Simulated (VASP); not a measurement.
Here is a VASP 6.6.1 calculation.

INCAR

```
PREC = Accurate ; ENCUT = 520
EDIFF = 1E-6 ; ISMEAR = 0
SIGMA = 0.1 ; LREAL = F
LASPH = T ; NELM = 100
ALGO = Fast ; ISIF = 2
LWAVE = F ; LCHARG = F
GGA = PE ; NBANDS = 11
```

The input KPOINTS:

```
regular mesh
0
Gamma
  14 14 14
```

File POSCAR:

```
Ba
1.0
    3.9501049402      0.0000000000      0.0000000000
    0.0000000000      3.9501049402      0.0000000000
    0.0000000000      0.0000000000      3.9446882741
Ba
1
Direct
    0.0000000000      0.0000000000      0.0000000000
```

Potentials or basis: VASP PAW PBE potentials, release 64 (Ba_sv).

Command:

```sh
$ cat potpaw_PBE.64/Ba_sv/POTCAR > POTCAR
$ mpirun -np 1 vasp_std > vasp.out
```

Task: What does it give for the pressure?

Result: 0.1 GPa.

Task: Estimate the band gap on the k mesh.

Result: Zero (bands 5 and 6 overlap by 0.09 eV).

Caveat: spin-orbit coupling is left out, which moves the levels of the heavy elements.

Cost: the PBE single point behind this took 3.8 min of wall time on one MPI rank of Intel Xeon 8259CL. The host was shared, so the time is rough.
